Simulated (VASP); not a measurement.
Set up this calculation in VASP 6.6.1, as the native input.

- Task: single point
- Functional: PBEsol
- Potentials or basis: VASP PAW PBE potentials, release 64 (Si, O)
- Cutoff: 600 eV
- k mesh: 6 × 6 × 4
- Occupations: gaussian, width 0.05 eV
- Spin: no spin polarisation
- Dipole correction: no
- Further INCAR settings: ALGO = Normal; EDIFF = 1e-06; NBANDS = 34

The structure of SiO2 lies in POSCAR:

```
SiO2
1.0
    4.2947267270     -2.4599957538      0.0494133573
    4.3057667382      2.4791178125      0.0350203270
    0.0536049271     -0.0158271675      5.3967014416
Si O
3 6
Direct
    0.4710012280      0.0017349978      0.1588817921
    0.5350126279      0.4646550753      0.4998889318
    0.9943436679      0.5277427793      0.8404494389
    0.2566127728      0.5932709804      0.7170920528
    0.8660481282      0.4002346488      0.6154183015
    0.5860464535      0.1452203482      0.3788729884
    0.1477628869      0.2756709568      0.0433934232
    0.4174778739      0.7330027193      0.2942450433
    0.7247443610      0.8594174942      0.9517580281
```

This cell differs from its parent crystal: atoms moved at random and the cell strained at random.

One way to write it, as run:

INCAR

```
SYSTEM = SiO2
  PREC = Accurate
  ENCUT = 600
  EDIFF = 1E-6
  ISMEAR = 0
  SIGMA = 0.05
  LREAL = .False.
  LASPH = .True.
  NELM = 120
  ALGO = Normal
  ISIF = 2
  LWAVE = .False.
  LCHARG = .False.
  GGA = PS
  NBANDS = 34
  GGA_COMPAT = .False.
```

KPOINTS

```
Automatic mesh
0
Gamma
  6 6 4
  0 0 0
```

Potentials or basis: VASP PAW PBE potentials, release 64 (Si, O).

Run with:

```sh
$ cat potpaw_PBE.64/Si/POTCAR potpaw_PBE.64/O/POTCAR > POTCAR
$ mpirun -np 1 vasp_std > vasp.out
```

It gave:

```
Pressure               : 2.7 GPa
Largest force          : 3.515 eV/Å
Band gap on the k mesh : 5.61 eV, indirect (least direct gap 5.88 eV)
```

Caveat: the cell differs from its parent crystal (atoms moved at random and the cell strained at random); the PAW data sets were made with another functional, which shifts forces and pressure a little.

Wall time 6.3 min on 1 thread of Intel Xeon 6975P-C, with other jobs on the host, peak memory 0.42 GiB.
